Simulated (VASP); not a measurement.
Wanted: the native input for a VASP 6.6.1 run.

```yaml
Task: single point
Functional: PBEsol
Potentials_or_basis: VASP PAW PBE potentials, release 64 (Ta_pv, Si)
Cutoff: 520 eV
k_mesh: 7 × 7 × 4
Occupations: fermi-dirac, width 0.05 eV
Spin: no spin polarisation
Hubbard_terms: Ta d U = 4.0 eV
Dipole_correction: no
k_mesh_for_the_DOS: 11 × 11 × 6
Occupations_for_the_DOS: tetrahedron
Further_INCAR_settings: ALGO = Normal; EDIFF = 1e-06
```

The system is TaSi2.

```xyz
9
Lattice="4.7800 0.0000 0.0000 -2.3900 4.1396 0.0000 0.0000 0.0000 6.5640" Properties=species:S:1:pos:R:3 pbc="T T T"
Ta   -1.1950    2.0698    1.0940
Ta    1.1950    2.0698    5.4700
Ta    2.3900    0.0000    3.2820
Si    1.1949    0.6899    1.0940
Si   -1.1951    3.4497    5.4700
Si    2.3900    2.7599    3.2820
Si    1.1951    3.4497    1.0940
Si    3.5851    0.6899    5.4700
Si    0.0000    1.3797    3.2820
```

One way to write it, as run:

POSCAR

```
TaSi2
1.0
    4.7800000000      0.0000000000      0.0000000000
   -2.3900000000      4.1396014301      0.0000000000
    0.0000000000      0.0000000000      6.5640000000
Ta Si
3 6
Direct
    0.0000000000      0.5000000000      0.1666666667
    0.5000000000      0.5000000000      0.8333333333
    0.5000000000      0.0000000000      0.5000000000
    0.3333000000      0.1666500000      0.1666666667
    0.1666500000      0.8333500000      0.8333333333
    0.8333500000      0.6667000000      0.5000000000
    0.6667000000      0.8333500000      0.1666666667
    0.8333500000      0.1666500000      0.8333333333
    0.1666500000      0.3333000000      0.5000000000
```

INCAR.step1

```
SYSTEM = TaSi2
ALGO = Normal ; EDIFF = 1E-6
ENCUT = 520 ; GGA = PS
ISIF = 2 ; ISMEAR = -1
LASPH = .TRUE. ; LCHARG = .TRUE.
LDAU = .TRUE. ; LDAUJ = 0 0
LDAUL = 2 -1 ; LDAUPRINT = 1
LDAUTYPE = 2 ; LDAUU = 4 0
LMAXMIX = 4 ; LREAL = .FALSE.
LWAVE = .FALSE. ; NBANDS = 38
NELM = 150 ; PREC = Accurate
SIGMA = 0.05
```

KPOINTS.step1

```
k-points
0
G
  7 7 4
  0 0 0
```

INCAR.step2

```
SYSTEM = TaSi2
ALGO = Normal ; EDIFF = 1E-6
ENCUT = 520 ; GGA = PS
ICHARG = 11 ; ISIF = 2
ISMEAR = -5 ; LASPH = .TRUE.
LCHARG = .FALSE. ; LDAU = .TRUE.
LDAUJ = 0 0 ; LDAUL = 2 -1
LDAUPRINT = 1 ; LDAUTYPE = 2
LDAUU = 4 0 ; LMAXMIX = 4
LORBIT = 11 ; LREAL = .FALSE.
LWAVE = .FALSE. ; NEDOS = 2001
NELM = 150 ; PREC = Accurate
SIGMA = 0.05
```

KPOINTS.step2

```
k-points
0
G
  11 11 6
  0 0 0
```

Potentials or basis: VASP PAW PBE potentials, release 64 (Ta_pv, Si).

Run with:

```bash
$ cat potpaw_PBE.64/Ta_pv/POTCAR potpaw_PBE.64/Si/POTCAR > POTCAR
$ cp INCAR.step1 INCAR
$ cp KPOINTS.step1 KPOINTS
$ mpirun -np 1 vasp_std > vasp.out
$ cp INCAR.step2 INCAR
$ cp KPOINTS.step2 KPOINTS
$ mpirun -np 1 vasp_std > vasp.out
```

Results of the run:

```json
{
 "Valence electrons inside the program's atomic spheres": "Ta 8.90; Si 1.65"
}
```

Caveat: an odd number of electrons without spin polarisation forces a metal; a magnetic or distorted state may lie lower; U without spin polarisation on a metal has little footing; the U is typed as a test and isn't derived for this compound.

It took 5.5 min on 1 thread of Intel(R) Xeon(R) 6975P-C (Granite Rapids), with other jobs on the host, peak memory 0.38 GiB.
